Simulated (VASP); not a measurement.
# SiC (P6_3mc) in VASP: relaxation of shape and atoms at fixed volume with r2SCAN

Aim: the relaxation of shape and atoms at fixed volume of SiC with r2SCAN.

Program: VASP 6.6.1. These are calculated values, not measurements. Logs are shortened: lines on timing, memory, paths and dates and some standing lists are left out, and cuts for length are marked.

**1. The cell of the first run**

The structure is hexagonal, space group P6_3mc (No. 186). The conventional cell has a = 2.950 Å, b = 2.950 Å, c = 14.473 Å, α = 90.00°, β = 90.00°, γ = 120.00°. Within 2.4 Å of Si (site symmetry 3m) lie 4 C at 1.81 Å. Within 2.4 Å of Si (site symmetry 3m) lie 4 C at 1.81 Å. Within 2.4 Å of Si (site symmetry 3m) lie 4 C at 1.81 Å. C (site symmetry 3m) has 4 Si at 1.81 Å within 2.4 Å. C (site symmetry 3m) has 4 Si at 1.81 Å within 2.4 Å. C (site symmetry 3m) has 4 Si at 1.81 Å within 2.4 Å.

**2. Relaxation of shape and atoms at fixed volume, r2SCAN (9.09 Å³/atom)**

The input, POSCAR:

```
SiC
1.0
    2.9504421664      0.0000000000      0.0000000000
   -1.4752210832      2.5551578685      0.0000000000
    0.0000000000      0.0000000000     14.4725519080
Si C
6 6
Direct
    0.0000000000      0.0000000000      0.1250017146
    0.0000000000      0.0000000000      0.6250017146
    0.3333333333      0.6666666667      0.2918315463
    0.6666666667      0.3333333333      0.7918315463
    0.3333333333      0.6666666667      0.9583430834
    0.6666666667      0.3333333333      0.4583430834
    0.0000000000      0.0000000000     -0.0003153768
    0.0000000000      0.0000000000      0.4996846232
    0.3333333333      0.6666666667      0.1668173835
    0.6666666667      0.3333333333      0.6668173835
    0.3333333333      0.6666666667      0.8333216490
    0.6666666667      0.3333333333      0.3333216490
```

The input, INCAR.step1:

```
  ALGO = Normal
  EDIFF = 1E-4
  ENCUT = 600
  GGA = PE
  ISMEAR = 0
  LASPH = T
  LCHARG = F
  LREAL = F
  LWAVE = T
  NELM = 100
  PREC = Accurate
  SIGMA = 0.02
```

The input, INCAR.step2:

```
  ALGO = Normal
  EDIFF = 1E-6
  EDIFFG = -0.01
  ENCUT = 600
  IBRION = 2
  ISIF = 4
  ISMEAR = 0
  ISTART = 1
  LASPH = T
  LCHARG = F
  LMIXTAU = T
  LREAL = F
  LWAVE = F
  METAGGA = R2SCAN
  NELM = 100
  NSW = 50
  PREC = Accurate
  SIGMA = 0.02
```

The input, KPOINTS:

```
k-points
0
Gamma
  12 12 2
```

Potentials or basis: VASP PAW PBE potentials, release 64 (Si, C).

On the command line:

```sh
$ cat potpaw_PBE.64/Si/POTCAR potpaw_PBE.64/C/POTCAR > POTCAR
$ cp INCAR.step1 INCAR
$ mpirun -np 1 vasp_std > vasp.out
$ cp INCAR.step2 INCAR
$ mpirun -np 1 vasp_std > vasp.out
```

OUTCAR:

```text
EDIFF = 1E-6
   EDIFFG = -0.01
   ENCUT = 600
   IBRION = 2
   ISIF = 4
   ISMEAR = 0
   ISTART = 1
   LASPH = T
   LREAL = F
   METAGGA = R2SCAN
   NELM = 100
   NSW = 50
   PREC = Accurate

 ion  position               nearest neighbor table
   1  0.000  0.000  0.125-   9 1.81   9 1.81   9 1.81   7 1.81   5 2.95   5 2.95   5 2.95   3 2.95
                             3 2.95   3 2.95
   2  0.000  0.000  0.625-  10 1.81  10 1.81  10 1.81   8 1.81   6 2.95   6 2.95   6 2.95   4 2.95
                             4 2.95   4 2.95
   3  0.333  0.667  0.292-  12 1.81  12 1.81  12 1.81   9 1.81   6 2.95   6 2.95   6 2.95   1 2.95
                             1 2.95   1 2.95
   4  0.667  0.333  0.792-  11 1.81  11 1.81  11 1.81  10 1.81   5 2.95   5 2.95   5 2.95   2 2.95
                             2 2.95   2 2.95
   5  0.333  0.667  0.958-   7 1.81   7 1.81   7 1.81  11 1.81   4 2.95   4 2.95   4 2.95   1 2.95
                             1 2.95   1 2.95
   6  0.667  0.333  0.458-   8 1.81   8 1.81   8 1.81  12 1.81   3 2.95   3 2.95   3 2.95   2 2.95
                             2 2.95   2 2.95
   7  0.000  0.000  1.000-   5 1.81   5 1.81   5 1.81   1 1.81
   8  0.000  0.000  0.500-   6 1.81   6 1.81   6 1.81   2 1.81
   9  0.333  0.667  0.167-   1 1.81   1 1.81   1 1.81   3 1.81
  10  0.667  0.333  0.667-   2 1.81   2 1.81   2 1.81   4 1.81
  11  0.333  0.667  0.833-   4 1.81   4 1.81   4 1.81   5 1.81
  12  0.667  0.333  0.333-   3 1.81   3 1.81   3 1.81   6 1.81

  LATTYP: Found a hexagonal cell.
 ALAT       =     2.9504421664
 C/A-ratio  =     4.9052145718

  Lattice vectors:

 A1 = (   2.9504421664,   0.0000000000,   0.0000000000)
 A2 = (  -1.4752210832,   2.5551578685,   0.0000000000)
 A3 = (   0.0000000000,   0.0000000000,  14.4725519080)

Analysis of symmetry for initial positions (statically):
=====================================================================
 Subroutine PRICEL returns:
 Original cell was already a primitive cell.

 Routine SETGRP: Setting up the symmetry group for a
 hexagonal supercell.

 Subroutine GETGRP returns: Found 12 space group operations
 (whereof  6 operations were pure point group operations)
 out of a pool of 24 trial point group operations.

The static configuration has the point symmetry C_3v.
 The point group associated with its full space group is C_6v.

Analysis of symmetry for dynamics (positions and initial velocities):
=====================================================================
 Subroutine PRICEL returns:
 Original cell was already a primitive cell.

 Routine SETGRP: Setting up the symmetry group for a
 hexagonal supercell.

 Subroutine GETGRP returns: Found 12 space group operations
 (whereof  6 operations were pure point group operations)
 out of a pool of 24 trial point group operations.

The dynamic configuration has the point symmetry C_3v.
 The point group associated with its full space group is C_6v.

 Subroutine INISYM returns: Found 12 space group operations
 (whereof  6 operations are pure point group operations),
 and found     1 'primitive' translations

----------------------------------------------------------------------------------------

                                     Primitive cell

  volume of cell :     109.1063

  direct lattice vectors                    reciprocal lattice vectors
     2.950442166  0.000000000  0.000000000     0.338932249  0.195682625  0.000000000
    -1.475221083  2.555157868  0.000000000     0.000000000  0.391365251  0.000000000
     0.000000000  0.000000000 14.472551908     0.000000000  0.000000000  0.069096315

  length of vectors
     2.950442166  2.950442166 14.472551908     0.391365251  0.391365251  0.069096315

  position of ions in fractional coordinates (direct lattice)
     0.000000000  0.000000000  0.125001715
     0.000000000  0.000000000  0.625001715
     0.333333333  0.666666667  0.291831546
     0.666666667  0.333333333  0.791831546
     0.333333333  0.666666667  0.958343083
     0.666666667  0.333333333  0.458343083
     0.000000000  0.000000000  0.999684623
     0.000000000  0.000000000  0.499684623
     0.333333333  0.666666667  0.166817384
     0.666666667  0.333333333  0.666817384
     0.333333333  0.666666667  0.833321649
     0.666666667  0.333333333  0.333321649

  ion indices of the primitive-cell ions
   primitive index   ion index
                 1           1
                 2           2
                 3           3
                 4           4
                 5           5
                 6           6
                 7           7
                 8           8
                 9           9
                10          10
                11          11
                12          12

----------------------------------------------------------------------------------------

 KPOINTS: k-points

Automatic generation of k-mesh.
 Grid dimensions read from file:
 generate k-points for:   12   12    2

 Generating k-lattice:

  Cartesian coordinates                     Fractional coordinates (reciprocal lattice)
     0.028244354  0.016306885  0.000000000     0.083333333  0.000000000  0.000000000
     0.000000000  0.032613771  0.000000000     0.000000000  0.083333333  0.000000000
     0.000000000  0.000000000  0.034548157     0.000000000  0.000000000  0.500000000

  Length of vectors
     0.032613771  0.032613771  0.034548157

  Shift w.r.t. Gamma in fractional coordinates (k-lattice)
     0.000000000  0.000000000  0.000000000

 Subroutine IBZKPT returns following result:
 ===========================================

 Found     38 irreducible k-points:

 Following reciprocal coordinates:
            Coordinates               Weight
  0.000000  0.000000  0.000000      1.000000
  0.083333  0.000000  0.000000      6.000000
  0.166667  0.000000  0.000000      6.000000
  0.250000  0.000000  0.000000      6.000000
  0.333333 -0.000000  0.000000      6.000000
  0.416667  0.000000  0.000000      6.000000
[... 16 lines left out ...]
  0.250000  0.000000  0.500000      6.000000
  0.333333 -0.000000  0.500000      6.000000
 [... further k-points ...]
   k-points           NKPTS =     38   k-points in BZ     NKDIM =     38   number of bands    NBANDS=     31
   number of dos      NEDOS =    301   number of ions     NIONS =     12
   total plane-waves  NPLWV =  69120
   dimension x,y,z NGX =    24 NGY =   24 NGZ =  120
   dimension x,y,z NGXF=    48 NGYF=   48 NGZF=  240
   ions per type =               6   6
   NGX,Y,Z   is equivalent  to a cutoff of  13.52, 13.52, 13.78 a.u.
   NGXF,Y,Z  is equivalent  to a cutoff of  27.05, 27.05, 27.57 a.u.
 SYSTEM =  unknown system
   PREC   = accura    normal or accurate (medium, high low for compatibility)
   ISTART =      1    job   : 0-new  1-cont  2-samecut
   ICHARG =      0    charge: 1-file 2-atom 10-const
   ISPIN  =      1    spin polarized calculation?
   LNONCOLLINEAR =      F non collinear calculations
   LSORBIT =      F    spin-orbit coupling
   LASPH  =      T    aspherical Exc in radial PAW
   ENCUT  =  600.0 eV  44.10 Ry    6.64 a.u.   5.89  5.89 28.91*2*pi/ulx,y,z
   NELM   =    100;   NELMIN=  2; NELMDL=  0     # of ELM steps
   EDIFF  = 0.1E-05   stopping-criterion for ELM
   LREAL  =      F    real-space projection
   EDIFFG = -.1E-01   stopping-criterion for IOM
   NSW    =     50    number of steps for IOM
   IBRION =      2    ionic relax: 0-MD 1-quasi-New 2-CG
   NFREE  =      1    steps in history (QN), initial steepest desc. (CG)
   ISIF   =      4    stress and relaxation
   ISYM   =      2    0-nonsym 1-usesym 2-fastsym
   POTIM  = 0.5000    time-step for ionic-motion
   TEBEG  =    0.0;   TEEND  =   0.0 temperature during run
   PSTRESS=    0.0 pullay stress
   NELECT =      48.0000    total number of electrons
   NUPDOWN=      -1.0000    fix difference up-down
   EMIN   =  10.00;   EMAX   =-10.00  energy-range for DOS
   EFERMI =   0.00;   METHOD = LEGACY
   ISMEAR =     0;   SIGMA  =   0.02  broadening in eV -4-tet -1-fermi 0-gaus
   EFERMI_NEDOS =   21; number of points for ismear=-14 and -15
   IALGO  =     38    algorithm
   IMIX   =      4    mixing-type and parameters
     AMIX     =   0.40;   BMIX     =  1.00
     AMIX_MAG =   1.60;   BMIX_MAG =  1.00
  volume/ion in A,a.u.               =       9.09        61.36
  Fermi-wavevector in a.u.,A,eV,Ry     =   1.245103  2.352903 21.092858  1.550281
  Thomas-Fermi vector in A             =   2.379340
   LORBIT       =      0    0 simple, 1 ext, 2 COOP (PROOUT), +10 PAW based schemes
   METAGGA = R2SCAN    functional components
   LHFCALC =     F    Hartree Fock is set to
   AEXX    =    0.0000 exact exchange contribution
   IVDW    =     0    specifies the selected vdW correction
   LEPSILON=     F    determine dielectric tensor
   LRPA    =     F    only Hartree local field effects (RPA)
 conjugate gradient relaxation of ions
 non-spin polarized calculation
 Gauss-broadening in eV      SIGMA  =   0.02
  energy-cutoff  :      600.00
  volume of cell :      109.11
 maximum number of plane-waves:      3676
 NGX is ok and might be reduce to    24
   NGX = 11   NGY = 11   NGZ = 57

--------------------------------------- Ionic step        1  -------------------------------------------

 number of electron      48.0000002 magnetization

 Free energy of the ion-electron system (eV)
  ---------------------------------------------------
  ext. energy  EPLUGINS =         0.00000000
  ---------------------------------------------------
  free energy    TOTEN  =      -114.43996191 eV

  energy without entropy =     -114.43996191  energy(sigma->0) =     -114.43996191

------------------------ aborting loop because EDIFF is reached ----------------------------------------

  FORCE on cell =-STRESS in cart. coord.  units (eV):
  Direction    XX          YY          ZZ          XY          YZ          ZX
  --------------------------------------------------------------------------------------
  -------------------------------------------------------------------------------------
  Total       24.9714445     24.9714445     24.8777468      0.0000000      0.0000000      0.0000000
  in kB      366.6944083    366.6944083    365.3184994      0.0000000      0.0000000      0.0000000
  external PRESSURE =     366.2357720 kB  Pullay stress =       0.0000000 kB
[... 77 lines left out ...]
  energy  without entropy=     -114.4399286956  energy(sigma->0) =     -114.43992870

--------------------------------------- Ionic step        3  -------------------------------------------

 number of electron      48.0000002 magnetization

 Free energy of the ion-electron system (eV)
  ---------------------------------------------------
  ext. energy  EPLUGINS =         0.00000000
  ---------------------------------------------------
  free energy    TOTEN  =      -114.43997709 eV

  energy without entropy =     -114.43997709  energy(sigma->0) =     -114.43997709

 E-fermi :   9.6980     XC(G=0): -12.5211

 val. band max:        9.5401855860   @ k =   0.0000   0.0000   0.0000
 cond. band min:      11.9340629001   @ k =   0.5000   0.0000   0.0000
 fundamental gap:      2.3938773141
 Fermi energy:         9.6980179792

 k-point     1 :       0.0000    0.0000    0.0000
  band No.  band energies     occupation
      1      -7.7629      2.00000
      2      -7.1668      2.00000
      3      -7.1221      2.00000
      4      -5.4042      2.00000
      5      -5.3716      2.00000
      6      -3.6254      2.00000
[... 805 lines left out ...]
     30      15.9756      0.00000
     31      17.1197      0.00000

 [... further k-points ...]

------------------------ aborting loop because EDIFF is reached ----------------------------------------

  FORCE on cell =-STRESS in cart. coord.  units (eV):
  Direction    XX          YY          ZZ          XY          YZ          ZX
  --------------------------------------------------------------------------------------
  -------------------------------------------------------------------------------------
  Total       24.9401557     24.9401557     24.9393634      0.0000000      0.0000000      0.0000000
  in kB      366.2349470    366.2349470    366.2233121      0.0000000      0.0000000      0.0000000
  external PRESSURE =     366.2310687 kB  Pullay stress =       0.0000000 kB
[... 27 lines left out ...]
  FREE ENERGIE OF THE ION-ELECTRON SYSTEM (eV)
  ---------------------------------------------------
  free  energy   TOTEN  =      -114.4399770854 eV

  energy  without entropy=     -114.4399770854  energy(sigma->0) =     -114.43997709

 reached required accuracy - stopping structural energy minimisation
```

It took 28 min on 1 thread of Oxide Virtual Turin-like, shared host; peak memory 0.31 GiB.

What came out:

```yaml
Free_energy: -114.4400 eV
Energy_gained_by_relaxing: 0.0 meV/atom
Ionic_steps: 3
Pressure_after_relaxing: 36.6 GPa
Largest_force_after_relaxing: 0.006 eV/Å
Band_gap_on_the_k_mesh: 2.39 eV (least direct gap 3.57 eV)
```

Forces on the atoms (eV/Å):
```
Si   0.000  0.000  0.000
Si   0.000  0.000  0.000
Si   0.000  0.000  0.000
Si   0.000  0.000  0.000
Si   0.000  0.000  0.005
Si   0.000  0.000  0.005
C    0.000  0.000 -0.002
C    0.000  0.000 -0.002
C    0.000  0.000 -0.006
C    0.000  0.000 -0.006
C    0.000  0.000  0.001
C    0.000  0.000  0.001
```

Final structure:
```yaml
crystal:
  lattice:
    - [2.95057, 0.00000, 0.00000]
    - [-1.47529, 2.55527, 0.00000]
    - [0.00000, 0.00000, 14.47127]
  atoms:
    - { symbol: Si, position: [0.00000, 0.00000, 0.12498] }
    - { symbol: Si, position: [0.00000, 0.00000, 0.62498] }
    - { symbol: Si, position: [0.33333, 0.66667, 0.29183] }
    - { symbol: Si, position: [0.66667, 0.33333, 0.79183] }
    - { symbol: Si, position: [0.33333, 0.66667, 0.95835] }
    - { symbol: Si, position: [0.66667, 0.33333, 0.45835] }
    - { symbol: C, position: [0.00000, 0.00000, 0.99970] }
    - { symbol: C, position: [0.00000, 0.00000, 0.49970] }
    - { symbol: C, position: [0.33333, 0.66667, 0.16682] }
    - { symbol: C, position: [0.66667, 0.33333, 0.66682] }
    - { symbol: C, position: [0.33333, 0.66667, 0.83332] }
    - { symbol: C, position: [0.66667, 0.33333, 0.33332] }
```

Caveat: the PAW data sets were made with another functional, which shifts forces and pressure a little.
